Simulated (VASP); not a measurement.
## ReS2: single point with LDA

ReS2, a sheet with vacuum:

```
Re S
1.0
     6.29346   -0.00699    0.00000
     3.08435    5.60537    0.00000
     0.00000    0.00000   23.00000
Re S
8 16
Direct
  0.12335 0.20150 0.36377
  0.24601 0.57616 0.36859
  0.69658 0.17434 0.36562
  0.67268 0.60324 0.36686
  0.45409 0.55564 0.63272
  0.57675 0.93029 0.63754
  0.02742 0.52855 0.63444
  0.00352 0.95745 0.63569
  0.86847 0.79288 0.31526
  0.32977 0.82436 0.30801
  0.03971 0.95361 0.42438
  0.00114 0.49293 0.43393
  0.50088 0.98459 0.41736
  0.82905 0.33077 0.29080
  0.54010 0.44680 0.44161
  0.36886 0.28372 0.29849
  0.19922 0.14720 0.58395
  0.66039 0.17818 0.57692
  0.37033 0.30743 0.69329
  0.33124 0.84808 0.70281
  0.83163 0.33891 0.68604
  0.16000 0.68499 0.55969
  0.87105 0.80103 0.71050
  0.69897 0.63886 0.56737
```

```json
{
 "Program": "VASP 6.6.1",
 "Task": "single point",
 "Functional": "LDA",
 "Potentials or basis": "VASP PAW LDA potentials, release 64 (Re_sv_GW, S)",
 "Cutoff": "410 eV",
 "k mesh": "4 × 4 × 1",
 "Occupations": "gaussian, width 0.01 eV",
 "Spin": "no spin polarisation",
 "Dipole correction": "no",
 "Further INCAR settings": "LREAL = Auto; ALGO = Normal; EDIFF = 1e-06; NBANDS = 126; NELMDL = -8"
}
```

```
Largest force          : 0.040 eV/Å
Band gap on the k mesh : 1.43 eV
```

Forces on the atoms (eV/Å):
```
Re   0.019 -0.014 -0.001
Re  -0.018  0.014  0.002
Re  -0.016 -0.037  0.000
Re   0.018  0.036  0.001
Re   0.018 -0.014 -0.002
Re  -0.019  0.014  0.001
Re  -0.018 -0.036 -0.001
Re   0.016  0.037  0.000
S    0.000  0.003 -0.022
S    0.000  0.001 -0.019
S   -0.001 -0.006  0.025
S    0.000  0.004  0.031
S    0.000 -0.002  0.022
S   -0.001  0.000 -0.018
S    0.000  0.001  0.030
S    0.000  0.000 -0.021
S    0.000  0.002 -0.022
S    0.001  0.006 -0.025
S    0.000 -0.001  0.019
S    0.000  0.000  0.021
S    0.000 -0.003  0.022
S    0.000 -0.001 -0.030
S    0.001  0.000  0.018
S    0.000 -0.004 -0.031
```

Levels at points of the mesh, in eV from the valence-band top:
```tsv
k point	band 106	band 107	band 108	band 109	band 110	band 111
(0.00, 0.00, 0.00)	-0.21	-0.05	0.00	1.43	1.50	2.06
(0.50, 0.00, 0.00)	-0.44	-0.36	-0.32	1.68	1.72	2.00
(0.00, 0.50, 0.00)	-0.28	-0.12	-0.10	1.67	1.81	1.91
(0.50, 0.50, 0.00)	-0.47	-0.37	-0.33	1.71	1.75	1.76
```

It took 42 min on 1 thread of Intel(R) Xeon(R) Platinum 8488C (Sapphire Rapids), on a shared host, peak memory 0.69 GiB.

Caveat: spin-orbit coupling is left out, which moves the levels of the heavy elements.
